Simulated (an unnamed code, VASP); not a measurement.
# Al2Ru in VASP and in the unnamed code

```
CELL_PARAMETERS angstrom
-1.56097 1.56097 4.22223
1.56097 -1.56097 4.22223
1.56097 1.56097 -4.22223
ATOMIC_POSITIONS crystal
Al 0.65909 0.65909 0.00000
Al 0.34091 0.34091 0.00000
Ru 0.00000 0.00000 0.00000
```

Alike in both runs: task single point; functional r2SCAN; k mesh 16 × 16 × 16; occupations fermi-dirac, width 0.01 eV; no spin polarisation.

```csv
,VASP,unnamed code
version,VASP 6.6.1,unnamed code
potentials or method,"VASP PAW PBE potentials, release 64 (Al, Ru_pv)","PAW with the unnamed code's default frozen-core files, scalar-relativistic"
plane-wave cutoff (eV),520,500
valence electrons in the cell,20,22
```

|  | VASP | unnamed code | unnamed code less VASP |
| --- | --- | --- | --- |
| gap on the k mesh at the Fermi level (eV) | none | none | - |
| pressure (GPa) | -0.1 | 0.0 | +0.10 |
| rms of the force components (eV/Å) | 0.008 | 0.001 | -0.0063 |

VASP's potentials were made for PBE, not for r2SCAN. Atom by atom the forces differ by 0.006 eV/Å (rms over components). A gap of «none» marks a metal or a gap that the smearing closes. VASP's potentials hold 20 valence electrons a cell and the unnamed code's 22, so a difference there can come from the potentials and not from the codes.

Cost of the runs:

- unnamed code: 26 s of wall time on 1 thread of an Intel Xeon Platinum 8375C (Ice Lake), started by `dft run input.yaml --threads 1 --pin off --max-ram 3072MiB --backend cpu --events-out ev --progress --plain --runs-dir out`.

Each time is that of a single run on a shared host, so it is rough. A run may also have computed things that aren't shown. The unnamed code was a development build.
